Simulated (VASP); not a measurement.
# Hf8HO17 in VASP: single point with PBE+D3(BJ)

Aim: the single point of Hf8HO17 with PBE+D3(BJ).

Everything below comes from runs of VASP 6.6.1. Logs are shortened: lines on timing, memory, paths and dates and some standing lists are left out, and cuts for length are marked.

## Step 1: The cell of the first run

The cell holds a slab with vacuum, 26 atoms: a = 7.175 Å, b = 6.327 Å, c = 23.623 Å, α = 90.00°, β = 90.00°, γ = 90.00°.

## Step 2: Single point, PBE+D3(BJ), collinear spin

File INCAR:

```
PREC = Accurate
ENCUT = 520
EDIFF = 1E-6
ISMEAR = 0
SIGMA = 0.05
LREAL = Auto
LASPH = T
NELM = 150
ALGO = Normal
ISIF = 2
LWAVE = F
LCHARG = F
ISPIN = 2
MAGMOM = 0 0 0 0 0 0 0 0 0 0 0 0 0 0 0 0 1 0 0 0 0 0 0 0 0 0
LORBIT = 11
LMAXMIX = 4
LDIPOL = T
IDIPOL = 3
DIPOL = 0.5 0.5 0.450
GGA = PE
IVDW = 12
NBANDS = 114
KPAR = 2
```

File KPOINTS:

```
regular mesh
0
Gamma
  2 3 1
```

File POSCAR:

```
Hf8HO17
1.0
    7.1747300943      0.0000000000      0.0000000000
    0.0000000000      6.3274197401      0.0000000000
    0.0000000000      0.0000000000     23.6232884601
O Hf H
17 8 1
Direct
    0.2500000000      0.5267463571      0.3386488725
    0.7500000000      0.5267463571      0.3386488725
    0.0000000000      0.9554113505      0.3517994040
    0.5000000000      0.9554113505      0.3517994040
    0.2500000000      0.1874655930      0.4011949156
    0.7500000000      0.1874655930      0.4011949156
    0.0000000000      0.6161305863      0.4143454472
    0.5000000000      0.6161305863      0.4143454472
    0.2363424386      0.8516287553      0.4649652330
    0.7495575132      0.8400646847      0.4616244287
    0.0041641075      0.2727477067      0.4731292104
    0.5030439172      0.2818526606      0.4683698944
    0.2584066991      0.5092237002      0.5261602459
    0.7466468277      0.4913329565      0.5264155574
   -0.0625809919      0.9201714297      0.5415992156
    0.5087629449      0.9612464118      0.5344947608
    1.1613183847      0.1223149732      0.5815679663
    0.2500000000      0.8214384717      0.3764971598
    0.7500000000      0.8214384717      0.3764971598
    0.0000000000      0.3214384717      0.3764971598
    0.5000000000      0.3214384717      0.3764971598
    0.2669013004      0.1505738223      0.5001960947
    0.7482227144      0.1419157750      0.4968671051
    0.0028110759      0.6328465572      0.4997987219
    0.5058816003      0.6590552447      0.4999959161
    1.1978280372      0.0087111202      0.6068547289
```

Potentials or basis: VASP PAW PBE potentials, release 64 (O, Hf_pv, H).

Started as:

```
cat potpaw_PBE.64/O/POTCAR potpaw_PBE.64/Hf_pv/POTCAR potpaw_PBE.64/H/POTCAR > POTCAR
mpirun -np 4 vasp_std > vasp.out
```

OUTCAR:

```text
PREC = Accurate
   ENCUT = 520
   EDIFF = 1E-6
   ISMEAR = 0
   LREAL = Auto
   LASPH = T
   NELM = 150
   ISIF = 2
   ISPIN = 2
   LORBIT = 11
   GGA = PE
   IVDW = 12
 IVDW          = 12

 ion  position               nearest neighbor table
   1  0.250  0.527  0.339-  18 2.07  20 2.39  21 2.39
   2  0.750  0.527  0.339-  19 2.07  20 2.39  21 2.39
   3  0.000  0.955  0.352-  18 2.07  19 2.07  20 2.39
   4  0.500  0.955  0.352-  18 2.07  19 2.07  21 2.39
   5  0.250  0.187  0.401-  20 2.07  21 2.07  22 2.35  18 2.39
   6  0.750  0.187  0.401-  20 2.07  21 2.07  23 2.28  19 2.39
   7  0.000  0.616  0.414-  24 2.02  20 2.07  18 2.39  19 2.39
   8  0.500  0.616  0.414-  25 2.04  21 2.07  18 2.39  19 2.39
   9  0.236  0.852  0.465-  22 2.08  18 2.10  24 2.32  25 2.43
  10  0.750  0.840  0.462-  19 2.01  23 2.08  25 2.28  24 2.42
  11  0.004  0.273  0.473-  23 2.09  22 2.14  20 2.30  24 2.36
  12  0.503  0.282  0.468-  22 2.03  23 2.08  21 2.18  25 2.50
  13  0.258  0.509  0.526-  24 2.09  25 2.11  22 2.35
  14  0.747  0.491  0.526-  25 2.12  24 2.14  23 2.32
  15  0.937  0.920  0.542-  24 2.12  23 2.22
  16  0.509  0.961  0.534-  25 2.08  23 2.25  22 2.26
  17  0.161  0.122  0.582-  26 0.97  22 2.07
  18  0.250  0.821  0.376-   1 2.07   3 2.07   4 2.07   9 2.10   8 2.39   7 2.39   5 2.39  19 3.59
                            19 3.59  22 3.59  25 3.60  24 3.61  20 3.64  20 3.64  21 3.64  21 3.64
  19  0.750  0.821  0.376-  10 2.01   2 2.07   4 2.07   3 2.07   8 2.39   7 2.39   6 2.39  23 3.49
                            25 3.55  18 3.59  18 3.59  24 3.63  20 3.64  20 3.64  21 3.64  21 3.64
  20  0.000  0.321  0.376-   5 2.07   6 2.07   7 2.07  11 2.30   1 2.39   2 2.39   3 2.39  24 3.52
                            23 3.56  21 3.59  21 3.59  18 3.64  18 3.64  19 3.64  19 3.64  22 3.66
  21  0.500  0.321  0.376-   5 2.07   6 2.07   8 2.07  12 2.18   1 2.39   2 2.39   4 2.39  22 3.54
                            23 3.54  20 3.59  20 3.59  25 3.62  19 3.64  18 3.64  19 3.64  18 3.64
  22  0.267  0.151  0.500-  12 2.03  17 2.07   9 2.08  11 2.14  16 2.26  13 2.35   5 2.35  23 3.45
                            21 3.54  25 3.55  18 3.59  24 3.59  25 3.65  20 3.66  23 3.72  24 3.78
  23  0.748  0.142  0.497-  12 2.08  10 2.08  11 2.09  15 2.22  16 2.25   6 2.28  14 2.32  22 3.45
                            19 3.49  25 3.52  21 3.54  20 3.56  24 3.60  24 3.70  25 3.71  22 3.72
  24  0.003  0.633  0.500-   7 2.02  13 2.09  15 2.12  14 2.14   9 2.32  11 2.36  10 2.42  20 3.52
                            25 3.57  22 3.59  23 3.60  18 3.61  25 3.61  19 3.63  23 3.70  22 3.78
  25  0.506  0.659  0.500-   8 2.04  16 2.08  13 2.11  14 2.12  10 2.28   9 2.43  12 2.50  23 3.52
                            22 3.55  19 3.55  24 3.57  18 3.60  24 3.61  21 3.62  22 3.65  23 3.71
  26  0.198  0.009  0.607-  17 0.97

  LATTYP: Found a simple orthorhombic cell.
 ALAT       =     6.3274197401
 B/A-ratio  =     1.1339108814
 C/A-ratio  =     3.7334789583

  Lattice vectors:

 A1 = (   0.0000000000,  -6.3274197401,   0.0000000000)
 A2 = (   7.1747300943,   0.0000000000,   0.0000000000)
 A3 = (   0.0000000000,   0.0000000000,  23.6232884601)

Analysis of symmetry for initial positions (statically):
=====================================================================
 Subroutine PRICEL returns:
 Original cell was already a primitive cell.

 Routine SETGRP: Setting up the symmetry group for a
 simple orthorhombic supercell.

 Subroutine GETGRP returns: Found  1 space group operations
 (whereof  1 operations were pure point group operations)
 out of a pool of  8 trial point group operations.

The static configuration has the point symmetry C_1 .

Analysis of symmetry for dynamics (positions and initial velocities):
=====================================================================
 Subroutine PRICEL returns:
 Original cell was already a primitive cell.

 Routine SETGRP: Setting up the symmetry group for a
 simple orthorhombic supercell.

 Subroutine GETGRP returns: Found  1 space group operations
 (whereof  1 operations were pure point group operations)
 out of a pool of  8 trial point group operations.

The dynamic configuration has the point symmetry C_1 .

Analysis of structural, dynamic, and magnetic symmetry:
=====================================================================
 Subroutine PRICEL returns:
 Original cell was already a primitive cell.

[... 130 lines left out ...]
   LSORBIT =      F    spin-orbit coupling
   LASPH  =      T    aspherical Exc in radial PAW
   ENCUT  =  520.0 eV  38.22 Ry    6.18 a.u.  13.34 11.76 43.92*2*pi/ulx,y,z
   NELM   =    150;   NELMIN=  2; NELMDL= -5     # of ELM steps
   EDIFF  = 0.1E-05   stopping-criterion for ELM
   LREAL  =      T    real-space projection
   EDIFFG = 0.1E-04   stopping-criterion for IOM
   NSW    =      0    number of steps for IOM
   IBRION =     -1    ionic relax: 0-MD 1-quasi-New 2-CG
   NFREE  =      0    steps in history (QN), initial steepest desc. (CG)
   ISIF   =      2    stress and relaxation
   ISYM   =      2    0-nonsym 1-usesym 2-fastsym
   POTIM  = 0.5000    time-step for ionic-motion
   TEBEG  =    0.0;   TEEND  =   0.0 temperature during run
   PSTRESS=    0.0 pullay stress
   NELECT =     183.0000    total number of electrons
   NUPDOWN=      -1.0000    fix difference up-down
   EMIN   =  10.00;   EMAX   =-10.00  energy-range for DOS
   EFERMI =   0.00;   METHOD = LEGACY
   ISMEAR =     0;   SIGMA  =   0.05  broadening in eV -4-tet -1-fermi 0-gaus
   EFERMI_NEDOS =   21; number of points for ismear=-14 and -15
   IALGO  =     38    algorithm
   IMIX   =      4    mixing-type and parameters
     AMIX     =   0.40;   BMIX     =  1.00
     AMIX_MAG =   1.60;   BMIX_MAG =  1.00
  volume/ion in A,a.u.               =      41.25       278.35
  Fermi-wavevector in a.u.,A,eV,Ry     =   0.908032  1.715931 11.218297  0.824522
  Thomas-Fermi vector in A             =   2.031910
   LORBIT       =     11    0 simple, 1 ext, 2 COOP (PROOUT), +10 PAW based schemes
   GGA     = PE    functional components
   LHFCALC =     F    Hartree Fock is set to
   AEXX    =    0.0000 exact exchange contribution
   IVDW    =    12    specifies the selected vdW correction
   LEPSILON=     F    determine dielectric tensor
   LRPA    =     F    only Hartree local field effects (RPA)
 spin polarized calculation
 Gauss-broadening in eV      SIGMA  =   0.05
  energy-cutoff  :      520.00
  volume of cell :     1072.44
 maximum number of plane-waves:     28943
 NGX is ok and might be reduce to    54
   NGX = 27   NGY = 23   NGZ = 87

 dipolmoment           0.000000      0.000000      0.008640 electrons x Angstroem

 number of electron     182.9999977 magnetization       1.0000001

 dipolmoment           0.000000      0.000000     -0.008211 electrons x Angstroem

 Free energy of the ion-electron system (eV)
  ---------------------------------------------------
  ext. energy  EPLUGINS =         0.00000000
  ---------------------------------------------------
  free energy    TOTEN  =      -245.91519784 eV

  energy without entropy =     -245.91519784  energy(sigma->0) =     -245.91519784

 E-fermi :  -3.4501     XC(G=0):  -3.6673

 val. band max:       -3.7350192751   @ k =   0.0000   0.3333   0.0000
 cond. band min:      -2.7945842103   @ k =   0.5000   0.3333   0.0000
 fundamental gap:      0.9404350648
 Fermi energy:        -3.4501287921

 spin component 1

 k-point     1 :       0.0000    0.0000    0.0000
  band No.  band energies     occupation
      1     -34.0530      1.00000
      2     -33.9702      1.00000
      3     -33.9370      1.00000
      4     -33.8707      1.00000
      5     -33.8350      1.00000
      6     -33.7798      1.00000
[... 413 lines left out ...]
    102       1.2080      0.00000
    103       1.2380      0.00000
 Fermi energy:        -3.4501287921

 spin component 2

 k-point     1 :       0.0000    0.0000    0.0000
  band No.  band energies     occupation
      1     -34.0532      1.00000
      2     -33.9706      1.00000
      3     -33.9372      1.00000
      4     -33.8711      1.00000
      5     -33.8358      1.00000
      6     -33.7805      1.00000
[... 413 lines left out ...]
    102       1.2136      0.00000
    103       1.2497      0.00000
 [bands above 103 left out]

------------------------ aborting loop because EDIFF is reached ----------------------------------------

 vacuum level on the upper side and lower side of the slab       (xc-potential included)        -0.140        -0.105

 Edisp (eV)   -3.64927

 E8    (eV) :    -1.6288

  FORCE on cell =-STRESS in cart. coord.  units (eV):
  Direction    XX          YY          ZZ          XY          YZ          ZX
  --------------------------------------------------------------------------------------
  -------------------------------------------------------------------------------------
  Total     -23.82041   -31.16674    -2.55237     2.48025     0.05297     0.05049
  in kB     -35.58666   -46.56176    -3.81314     3.70539     0.07913     0.07543
  external pressure =      -28.65 kB  Pullay stress =        0.00 kB

 VOLUME and BASIS-vectors are now :
 -----------------------------------------------------------------------------
  energy-cutoff  :      520.00
  volume of cell :     1072.44
      direct lattice vectors                 reciprocal lattice vectors
     7.174730094  0.000000000  0.000000000     0.139378065  0.000000000  0.000000000
     0.000000000  6.327419740  0.000000000     0.000000000  0.158042305  0.000000000
     0.000000000  0.000000000 23.623288460     0.000000000  0.000000000  0.042331109

 POSITION                                       TOTAL-FORCE (eV/Angst)
 -----------------------------------------------------------------------------------
      1.79368      3.33295      8.00000        -0.043658     -0.412104      0.045687
      5.38105      3.33295      8.00000         0.035583     -0.584104      0.071550
      0.00000      6.04529      8.31066         0.029278      0.760259     -0.601536
      3.58737      6.04529      8.31066        -0.013626      0.790105     -0.543847
      1.79368      1.18617      9.47754         0.016722     -0.050792     -0.402696
      5.38105      1.18617      9.47754         0.300663     -0.338847      0.292659
[... 18 lines left out ...]
      3.62956      4.17012     11.81155         0.012095     -0.001711     -0.109502
      1.41936      0.05512     14.33590         0.029589     -0.079094      0.054509
 -----------------------------------------------------------------------------------
    total drift:                                0.000011     -0.001369      0.005630

  FREE ENERGIE OF THE ION-ELECTRON SYSTEM (eV)
  ---------------------------------------------------
  free  energy   TOTEN  =      -249.5644682065 eV

  energy  without entropy=     -249.5644682065  energy(sigma->0) =     -249.56446821

 vacuum level on the upper side and lower side of the slab         2.516         2.554

 total charge

# of ion       s       p       d       tot
------------------------------------------
    1        1.556   3.430   0.000   4.987
    2        1.556   3.431   0.000   4.987
    3        1.559   3.497   0.000   5.056
    4        1.559   3.497   0.000   5.056
    5        1.564   3.546   0.000   5.110
    6        1.564   3.553   0.000   5.117
[... 18 lines left out ...]
   25        0.303   6.518   1.423   8.244
   26        0.617   0.123   0.000   0.740
--------------------------------------------------
tot         29.596 111.833  11.243 152.672

 magnetization (x)

# of ion       s       p       d       tot
------------------------------------------
    1        0.000   0.002   0.000   0.002
    2        0.000   0.004   0.000   0.004
    3        0.000   0.000   0.000   0.000
    4        0.000   0.000   0.000   0.000
    5       -0.000   0.001   0.000   0.001
    6        0.000   0.000   0.000   0.000
[... 18 lines left out ...]
   25       -0.000  -0.000  -0.000  -0.000
   26       -0.005   0.004   0.000  -0.001
--------------------------------------------------
tot          0.017   0.841  -0.000   0.858
```

It took 24 min on 4 MPI ranks of Intel Xeon Platinum 8488C (Sapphire Rapids), shared host; peak memory 0.94 GiB.

What came out:

```yaml
Free_energy: -249.5645 eV
Largest_force: 1.627 eV/Å
Band_gap_on_the_k_mesh: 0.94 eV
Net_moment: 1.00 μB per cell
Site_moments: O +0.00, +0.01, +0.06, +0.46, +0.30 (each value once); Hf -0.00, +0.01, +0.00, -0.01 (each value once); H -0.00 μB
Valence_electrons_inside_the_program's_atomic_spheres: O 4.99, 5.06, 5.11, 5.12, 5.09, 5.13, 5.04, 5.03, 4.91 (each value once); Hf 8.26, 8.35, 8.13, 8.17, 8.30, 8.21, 8.24 (each value once); H 0.74
Dispersion_energy_per_atom: -0.140 eV
```

Forces on the atoms (eV/Å):
```
O   -0.044 -0.412  0.046
O    0.036 -0.584  0.072
O    0.029  0.760 -0.602
O   -0.014  0.790 -0.544
O    0.017 -0.051 -0.403
O    0.301 -0.339  0.293
O    0.033 -0.299  0.284
O   -0.289  0.633  0.427
O    0.015  0.032  0.004
O   -0.024  0.065 -0.015
O   -0.012 -0.028  0.022
O   -0.011 -0.060  0.000
O    0.001  0.051 -0.102
O    0.012  0.036 -0.078
O   -0.022 -0.009 -0.099
O    0.002 -0.037 -0.118
O    0.012  0.092 -0.171
Hf  -0.140 -1.182  0.460
Hf   0.032 -1.513 -0.597
Hf   0.398  1.011  0.828
Hf  -0.357  1.184  0.668
Hf   0.016  0.004 -0.078
Hf  -0.015 -0.057 -0.129
Hf  -0.019 -0.007 -0.113
Hf   0.012 -0.002 -0.110
H    0.030 -0.079  0.055
```

Caveat: the k points lie up to 0.44 Å⁻¹ apart; spin-orbit coupling is left out, which moves the levels of the heavy elements.
